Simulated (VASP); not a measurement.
Ge, 2 atoms in the cell. The cell holds a slab with vacuum, 2 atoms: a = 3.983 Å, b = 3.983 Å, c = 24.480 Å, α = 90.00°, β = 90.00°, γ = 120.00°. 

```yaml
Program: VASP 6.6.1
Task: single point
Functional: PBE
Potentials_or_basis: VASP PAW PBE potentials, release 64 (Ge_d)
Cutoff: 410 eV
k_mesh: 12 × 12 × 1
Occupations: gaussian, width 0.04 eV
Spin: no spin polarisation
Dipole_correction: yes
Further_INCAR_settings: ALGO = Normal; EDIFF = 1e-06; NBANDS = 21; NELMDL = -8
```

Potentials or basis: VASP PAW PBE potentials, release 64 (Ge_d).

The run is started by

```bash
$ cat potpaw_PBE.64/Ge_d/POTCAR > POTCAR
$ mpirun -np 1 vasp_std > vasp.out
```

Hardware: 1 thread of Intel Xeon 8481C (shared host).

**Question.** How long does it take, and how much memory?

**Answer.** It took 2.5 min on 1 thread of Intel Xeon 8481C (shared host), peak memory 0.37 GiB. Counts: scf iterations 24, k points 19.
